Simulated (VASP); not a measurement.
HfO2, 3 atoms in the cell. The cell holds a slab with vacuum, 3 atoms: a = 3.232 Å, b = 3.232 Å, c = 29.276 Å, α = 90.00°, β = 90.00°, γ = 120.00°. 

- Program: VASP 6.6.1
- Task: single point
- Functional: PBE
- Potentials or basis: VASP PAW PBE potentials, release 64 (Hf_pv, O)
- Cutoff: 520 eV
- k mesh: 12 × 12 × 1
- Occupations: fermi-dirac, width 0.02 eV
- Spin: no spin polarisation
- Dipole correction: yes
- Further INCAR settings: ALGO = Normal; EDIFF = 1e-06; NBANDS = 18

Potentials or basis: VASP PAW PBE potentials, release 64 (Hf_pv, O).

Launch:

```bash
$ cat potpaw_PBE.64/Hf_pv/POTCAR potpaw_PBE.64/O/POTCAR > POTCAR
$ mpirun -np 1 vasp_std > vasp.out
```

Hardware: 1 thread of Intel(R) Xeon(R) Platinum 8488C (Sapphire Rapids) (shared host).

Problem. Estimate the wall time of this run.

Solution. It took 94 s on 1 thread of Intel(R) Xeon(R) Platinum 8488C (Sapphire Rapids) (shared host), peak memory 0.38 GiB. Counts: scf iterations 23, k points 19.
